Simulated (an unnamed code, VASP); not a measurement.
Two plane-wave programs on GaSb3

```
CELL_PARAMETERS angstrom
0.00000 3.62019 3.81893
3.62019 0.00000 3.81893
3.62019 3.62019 0.00000
ATOMIC_POSITIONS crystal
Ga 0.00000 0.00000 0.00000
Sb 0.25000 0.25000 0.25000
Sb 0.75000 0.75000 0.75000
Sb 0.50000 0.50000 0.50000
```

Alike in both runs: task single point; functional LDA; k mesh 10 × 10 × 10; occupations gaussian, width 0.15 eV; no spin polarisation.

|  | VASP | unnamed code |
| --- | --- | --- |
| version | VASP 6.6.1 | unnamed code |
| potentials or method | VASP PAW LDA potentials, release 64 (Ga_d, Sb), cutoff 520 eV | scalar-relativistic, plane waves, PAW |
| valence electrons in the cell | 28 | 58 |

The unnamed code gave:

- gap on the k mesh at the Fermi level (eV): none
- pressure (GPa): -2.9
- traceless stress, the component that is largest in VASP (GPa): -1.02

Which values does VASP return?

gap on the k mesh at the Fermi level (eV): none; pressure (GPa): -2.8; traceless stress, the component that is largest in VASP (GPa): -1.04.

LDA's correlation is that of Perdew and Zunger in VASP and of Perdew and Wang (1992) in the unnamed code. A gap of «none» marks a metal or a gap that the smearing closes. VASP's potentials hold 28 valence electrons a cell and the unnamed code's 58, so a difference there can come from the potentials and not from the codes.

Spin-orbit coupling is off throughout.

Time and hardware:

- unnamed code: 20 s of wall time on 2 threads of an Arm Neoverse N1, started by `dft run input.yaml --threads 2 --pin off --max-ram 4096MiB --backend cpu --events-out ev --progress --plain --runs-dir out`.

Each time is that of a single run on a host shared with other jobs, which can slow it. A run may also have computed things that aren't shown. The unnamed code was a development build. These times show the scale of the cost.
